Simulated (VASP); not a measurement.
CsPbCl3:

```
CELL_PARAMETERS angstrom
5.60500 0.00000 0.00000
0.00000 5.60500 0.00000
0.00000 0.00000 5.60500
ATOMIC_POSITIONS crystal
Cs 0.00000 0.00000 0.00000
Pb 0.50000 0.50000 0.50000
Cl 0.50000 0.50000 0.00000
Cl 0.00000 0.50000 0.50000
Cl 0.50000 0.00000 0.50000
```

```yaml
Program: VASP 6.6.1
Task: relaxation of volume and atoms at fixed shape
Functional: LDA
Potentials_or_basis: VASP PAW LDA potentials, release 64 (Cs_sv, Pb_d, Cl)
Cutoff: 500 eV
k_mesh: 3 × 3 × 3
Occupations: gaussian, width 0.01 eV
Spin: no spin polarisation
```

At the start: pressure -1.5 GPa; volume 35.22 Å³/atom.

Where does the relaxation end?

Over 3 steps the energy falls by 9.7 meV/atom and the volume is 33.26 Å³/atom (-5.5 %); space group Pm-3m (No. 221, to 0.1 Å) before and after.

The path:
| step | energy change (eV) | largest force (eV/Å) | pressure (GPa) | volume (Å³) |
| --- | --- | --- | --- | --- |
| 1 | 0.0000 | 0.0000 | -1.50 | 176.09 |
| 2 | -0.0473 | 0.0000 | -0.27 | 167.79 |
| 3 | -0.0485 | 0.0000 | 0.00 | 166.32 |

Final structure:
```xyz
5
Lattice="5.4994 0.0000 0.0000 0.0000 5.4994 0.0000 0.0000 0.0000 5.4994" Properties=species:S:1:pos:R:3 pbc="T T T"
Cs    0.0000    0.0000    0.0000
Pb    2.7497    2.7497    2.7497
Cl    2.7497    2.7497    0.0000
Cl    0.0000    2.7497    2.7497
Cl    2.7497    0.0000    2.7497
```

The LDA cell relaxation behind this (5 atoms in its input) needed 54 s (wall time) on one MPI rank of Intel Xeon (Emerald Rapids). Command: `mpirun -np 1 vasp_std > vasp.out`. The host was shared with other jobs.
